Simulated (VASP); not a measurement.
# Sn (Fd-3m) in VASP: a series of runs

Aim: see how the results for Sn move with the level of theory and the settings. Levels: LDA, PBE. Tasks: single point.

Program: VASP 6.6.1. These are calculated values, not measurements. Logs are shortened: lines on timing, memory, paths and dates and some standing lists are left out, and cuts for length are marked.

## Step 1: The cell of the first run

Symmetry: Fd-3m, No. 227, cubic system. Conventional cell: a = 6.595 Å, b = 6.595 Å, c = 6.595 Å, α = 90.00°, β = 90.00°, γ = 90.00°. Within 3.8 Å of Sn (site symmetry -43m) lie 4 Sn at 2.86 Å.

This isn't the form of Sn at room conditions, which is tetragonal (white tin).

## Step 2: Single point, LDA (strained)

INCAR

```
SYSTEM = Sn
PREC     = Accurate       ! precision mode
ENCUT    = 500            ! plane-wave cutoff, eV
EDIFF    = 1E-6           ! SCF threshold, eV
ISMEAR   = 0              ! smearing method
SIGMA    = 0.1            ! smearing width, eV
LREAL    = .FALSE.        ! projectors in reciprocal space
LASPH    = .TRUE.         ! aspherical terms in the spheres
NELM     = 120            ! most SCF steps
ALGO     = Normal         ! electronic algorithm
ISIF     = 2              ! what is computed and relaxed
LWAVE    = .FALSE.        ! write WAVECAR
LCHARG   = .TRUE.         ! write CHGCAR
GGA      = CA             ! functional
LELF     = .TRUE.         ! ELF
LVHAR    = .TRUE.       
NBANDS   = 21             ! bands
GGA_COMPAT= .FALSE.
```

KPOINTS

```
regular mesh
0
G
  12 12 12
  0 0 0
```

POSCAR

```
Sn
1.0
    0.0000000000      3.2974971440      3.2974971440
    3.2974971440      0.0000000000      3.2974971440
    3.2974971440      3.2974971440      0.0000000000
Sn
2
Direct
    0.5000000000      0.5000000000      0.5000000000
    0.7500000000      0.7500000000      0.7500000000
```

Potentials or basis: VASP PAW LDA potentials, release 64 (Sn_d).

On the command line:

```bash
$ cat potpaw_LDA.64/Sn_d/POTCAR > POTCAR
$ mpirun -np 1 vasp_std > vasp.out
```

OUTCAR:

```text
SYSTEM = Sn
   PREC = Accurate
   ENCUT = 500
   EDIFF = 1E-6
   ISMEAR = 0
   LREAL = .FALSE.
   LASPH = .TRUE.
   NELM = 120
   ISIF = 2
   GGA = CA

 ion  position               nearest neighbor table
   1  0.500  0.500  0.500-   2 2.86   2 2.86   2 2.86   2 2.86
   2  0.750  0.750  0.750-   1 2.86   1 2.86   1 2.86   1 2.86

  LATTYP: Found a face centered cubic cell.
 ALAT       =     6.5949942880

  Lattice vectors:

 A1 = (   0.0000000000,   3.2974971440,   3.2974971440)
 A2 = (   3.2974971440,   0.0000000000,   3.2974971440)
 A3 = (   3.2974971440,   3.2974971440,   0.0000000000)

Analysis of symmetry for initial positions (statically):
=====================================================================
 Subroutine PRICEL returns:
 Original cell was already a primitive cell.

 Routine SETGRP: Setting up the symmetry group for a
 face centered cubic supercell.

 Subroutine GETGRP returns: Found 48 space group operations
 (whereof 24 operations were pure point group operations)
 out of a pool of 48 trial point group operations.

The static configuration has the point symmetry T_d .
 The point group associated with its full space group is O_h .

Analysis of symmetry for dynamics (positions and initial velocities):
=====================================================================
 Subroutine PRICEL returns:
 Original cell was already a primitive cell.

 Routine SETGRP: Setting up the symmetry group for a
 face centered cubic supercell.

 Subroutine GETGRP returns: Found 48 space group operations
 (whereof 24 operations were pure point group operations)
 out of a pool of 48 trial point group operations.

The dynamic configuration has the point symmetry T_d .
 The point group associated with its full space group is O_h .

 Subroutine INISYM returns: Found 48 space group operations
 (whereof 24 operations are pure point group operations),
 and found     1 'primitive' translations

----------------------------------------------------------------------------------------

                                     Primitive cell

  volume of cell :      71.7106

  direct lattice vectors                    reciprocal lattice vectors
     0.000000000  3.297497144  3.297497144    -0.151630154  0.151630154  0.151630154
     3.297497144  0.000000000  3.297497144     0.151630154 -0.151630154  0.151630154
     3.297497144  3.297497144  0.000000000     0.151630154  0.151630154 -0.151630154

  length of vectors
     4.663365183  4.663365183  4.663365183     0.262631131  0.262631131  0.262631131

  position of ions in fractional coordinates (direct lattice)
     0.500000000  0.500000000  0.500000000
     0.750000000  0.750000000  0.750000000

  ion indices of the primitive-cell ions
   primitive index   ion index
                 1           1
                 2           2

----------------------------------------------------------------------------------------

 KPOINTS: regular mesh

Automatic generation of k-mesh.
 Grid dimensions read from file:
 generate k-points for:   12   12   12

 Generating k-lattice:

  Cartesian coordinates                     Fractional coordinates (reciprocal lattice)
    -0.012635846  0.012635846  0.012635846     0.083333333  0.000000000  0.000000000
     0.012635846 -0.012635846  0.012635846     0.000000000  0.083333333  0.000000000
     0.012635846  0.012635846 -0.012635846     0.000000000  0.000000000  0.083333333

  Length of vectors
     0.021885928  0.021885928  0.021885928

  Shift w.r.t. Gamma in fractional coordinates (k-lattice)
     0.000000000  0.000000000  0.000000000

 Subroutine IBZKPT returns following result:
 ===========================================

 Found     72 irreducible k-points:

 Following reciprocal coordinates:
            Coordinates               Weight
  0.000000  0.000000  0.000000      1.000000
  0.083333  0.000000  0.000000      8.000000
  0.166667  0.000000  0.000000      8.000000
  0.250000  0.000000  0.000000      8.000000
  0.333333  0.000000  0.000000      8.000000
  0.416667  0.000000  0.000000      8.000000
[... 16 lines left out ...]
  0.500000  0.166667  0.000000     24.000000
 -0.416667  0.166667  0.000000     24.000000
 [... further k-points ...]
   k-points           NKPTS =     72   k-points in BZ     NKDIM =     72   number of bands    NBANDS=     21
   number of dos      NEDOS =    301   number of ions     NIONS =      2
   total plane-waves  NPLWV =  46656
   dimension x,y,z NGX =    36 NGY =   36 NGZ =   36
   dimension x,y,z NGXF=    72 NGYF=   72 NGZF=   72
   ions per type =               2
   NGX,Y,Z   is equivalent  to a cutoff of  12.83, 12.83, 12.83 a.u.
   NGXF,Y,Z  is equivalent  to a cutoff of  25.67, 25.67, 25.67 a.u.
 SYSTEM =  Sn
   PREC   = accura    normal or accurate (medium, high low for compatibility)
   ISTART =      0    job   : 0-new  1-cont  2-samecut
   ICHARG =      2    charge: 1-file 2-atom 10-const
   ISPIN  =      1    spin polarized calculation?
   LNONCOLLINEAR =      F non collinear calculations
   LSORBIT =      F    spin-orbit coupling
   LASPH  =      T    aspherical Exc in radial PAW
   ENCUT  =  500.0 eV  36.75 Ry    6.06 a.u.   8.50  8.50  8.50*2*pi/ulx,y,z
   NELM   =    120;   NELMIN=  2; NELMDL= -5     # of ELM steps
   EDIFF  = 0.1E-05   stopping-criterion for ELM
   LREAL  =      F    real-space projection
   EDIFFG = 0.1E-04   stopping-criterion for IOM
   NSW    =      0    number of steps for IOM
   IBRION =     -1    ionic relax: 0-MD 1-quasi-New 2-CG
   NFREE  =      0    steps in history (QN), initial steepest desc. (CG)
   ISIF   =      2    stress and relaxation
   ISYM   =      2    0-nonsym 1-usesym 2-fastsym
   POTIM  = 0.5000    time-step for ionic-motion
   TEBEG  =    0.0;   TEEND  =   0.0 temperature during run
   PSTRESS=    0.0 pullay stress
   NELECT =      28.0000    total number of electrons
   NUPDOWN=      -1.0000    fix difference up-down
   EMIN   =  10.00;   EMAX   =-10.00  energy-range for DOS
   EFERMI =   0.00;   METHOD = LEGACY
   ISMEAR =     0;   SIGMA  =   0.10  broadening in eV -4-tet -1-fermi 0-gaus
   EFERMI_NEDOS =   21; number of points for ismear=-14 and -15
   IALGO  =     38    algorithm
   IMIX   =      4    mixing-type and parameters
     AMIX     =   0.40;   BMIX     =  1.00
     AMIX_MAG =   1.60;   BMIX_MAG =  1.00
  volume/ion in A,a.u.               =      35.86       241.96
  Fermi-wavevector in a.u.,A,eV,Ry     =   1.196556  2.261163 19.480095  1.431747
  Thomas-Fermi vector in A             =   2.332493
   LORBIT       =      0    0 simple, 1 ext, 2 COOP (PROOUT), +10 PAW based schemes
   GGA     = CA    functional components
   LHFCALC =     F    Hartree Fock is set to
   AEXX    =    0.0000 exact exchange contribution
   IVDW    =     0    specifies the selected vdW correction
   LEPSILON=     F    determine dielectric tensor
   LRPA    =     F    only Hartree local field effects (RPA)
 non-spin polarized calculation
 Gauss-broadening in eV      SIGMA  =   0.10
  energy-cutoff  :      500.00
  volume of cell :       71.71
 maximum number of plane-waves:      1853
 NGX is ok and might be reduce to    36

 number of electron      27.9999989 magnetization

 Free energy of the ion-electron system (eV)
  ---------------------------------------------------
  ext. energy  EPLUGINS =         0.00000000
  ---------------------------------------------------
  free energy    TOTEN  =        -8.91600602 eV

  energy without entropy =       -8.91472677  energy(sigma->0) =       -8.91536639

 E-fermi :   4.8260     XC(G=0):  -8.9882

 val. band max:        4.8214942681   @ k =   0.0833   0.0000   0.0000
 cond. band min:       4.8456516199   @ k =   0.3333   0.0000   0.0000
 fundamental gap:      0.0241573518
 Fermi energy:         4.8259970676

 k-point     1 :       0.0000    0.0000    0.0000
  band No.  band energies     occupation
      1     -16.6592      2.00000
      2     -16.6592      2.00000
      3     -16.6592      2.00000
      4     -16.6041      2.00000
      5     -16.6041      2.00000
      6     -16.3299      2.00000
[... 13 lines left out ...]
     20      12.7868      0.00000
     21      12.7868      0.00000

 k-point     2 :       0.0833    0.0000    0.0000
  band No.  band energies     occupation
      1     -16.6640      2.00000
      2     -16.6640      2.00000
      3     -16.6576      2.00000
      4     -16.5975      2.00000
      5     -16.5975      2.00000
      6     -16.3432      2.00000
[... 13 lines left out ...]
     20      12.1892      0.00000
     21      12.1892      0.00000

 k-point     3 :       0.1667    0.0000    0.0000
  band No.  band energies     occupation
      1     -16.6733      2.00000
      2     -16.6733      2.00000
      3     -16.6533      2.00000
      4     -16.5835      2.00000
      5     -16.5835      2.00000
      6     -16.3581      2.00000
[... 13 lines left out ...]
     20      11.7511      0.00000
     21      11.7511      0.00000

 k-point     4 :       0.2500    0.0000    0.0000
  band No.  band energies     occupation
      1     -16.6816      2.00000
      2     -16.6816      2.00000
      3     -16.6472      2.00000
      4     -16.5693      2.00000
      5     -16.5693      2.00000
      6     -16.3707      2.00000
[... 13 lines left out ...]
     20      11.7104      0.00000
     21      11.7104      0.00000

 k-point     5 :       0.3333    0.0000    0.0000
  band No.  band energies     occupation
      1     -16.6874      2.00000
      2     -16.6874      2.00000
      3     -16.6410      2.00000
      4     -16.5586      2.00000
      5     -16.5586      2.00000
      6     -16.3794      2.00000
[... 13 lines left out ...]
     20      12.1253      0.00000
     21      12.1253      0.00000
[... 382 lines left out ...]
     20      12.3604      0.00000
     21      13.1186      0.00000

 k-point    22 :       0.4167    0.1667    0.0000
  band No.  band energies     occupation
      1     -16.7059      2.00000
      2     -16.6917      2.00000
      3     -16.6251      2.00000
      4     -16.5461      2.00000
      5     -16.5214      2.00000
      6     -16.4353      2.00000
[... 13 lines left out ...]
     20      12.8459      0.00000
     21      13.6284      0.00000

 k-point    23 :       0.5000    0.1667    0.0000
  band No.  band energies     occupation
      1     -16.7114      2.00000
      2     -16.6960      2.00000
      3     -16.6113      2.00000
      4     -16.5348      2.00000
      5     -16.5248      2.00000
      6     -16.4279      2.00000
[... 13 lines left out ...]
     20      13.2618      0.00000
     21      13.6023      0.00000

 k-point    24 :      -0.4167    0.1667    0.0000
  band No.  band energies     occupation
      1     -16.7120      2.00000
      2     -16.6985      2.00000
      3     -16.6048      2.00000
      4     -16.5356      2.00000
      5     -16.5271      2.00000
      6     -16.4112      2.00000
[... 13 lines left out ...]
     20      12.6013      0.00000
     21      12.7315      0.00000

 [... further k-points ...]

------------------------ aborting loop because EDIFF is reached ----------------------------------------

  FORCE on cell =-STRESS in cart. coord.  units (eV):
  Direction    XX          YY          ZZ          XY          YZ          ZX
  --------------------------------------------------------------------------------------
  -------------------------------------------------------------------------------------
  Total       -0.9741555     -0.9741555     -0.9741555      0.0000000      0.0000000      0.0000000
  in kB      -21.7648456    -21.7648456    -21.7648456      0.0000000      0.0000000      0.0000000
  external PRESSURE =     -21.7648456 kB  Pullay stress =       0.0000000 kB

 VOLUME and BASIS-vectors are now :
 -----------------------------------------------------------------------------
  energy-cutoff  :      500.00
  volume of cell :       71.71
      direct lattice vectors                 reciprocal lattice vectors
     0.000000000  3.297497144  3.297497144    -0.151630154  0.151630154  0.151630154
     3.297497144  0.000000000  3.297497144     0.151630154 -0.151630154  0.151630154
     3.297497144  3.297497144  0.000000000     0.151630154  0.151630154 -0.151630154

 POSITION                                       TOTAL-FORCE (eV/Angst)
 -----------------------------------------------------------------------------------
      3.29750      3.29750      3.29750         0.000000     -0.000000      0.000000
      4.94625      4.94625      4.94625        -0.000000      0.000000     -0.000000
 -----------------------------------------------------------------------------------
    total drift:                                0.000000      0.000000      0.000000

  FREE ENERGIE OF THE ION-ELECTRON SYSTEM (eV)
  ---------------------------------------------------
  free  energy   TOTEN  =        -8.9160060206 eV

  energy  without entropy=       -8.9147267681  energy(sigma->0) =       -8.91536639
```

Run time: 2.1 min. Hardware: 1 thread of Intel Xeon 8259CL, shared host; peak memory 0.22 GiB.

What came out:

* Free energy: -8.9160 eV
* Pressure: -2.2 GPa
* Band gap on the k mesh: zero (bands 14 and 15 overlap by 0.28 eV)

Caveat: the cell differs from its parent crystal (strained); spin-orbit coupling is left out, which moves the levels of the heavy elements.

(Continued in part 2 of 2.)

The gap in the log of VASP goes by the Fermi energy; the results here count the filled bands.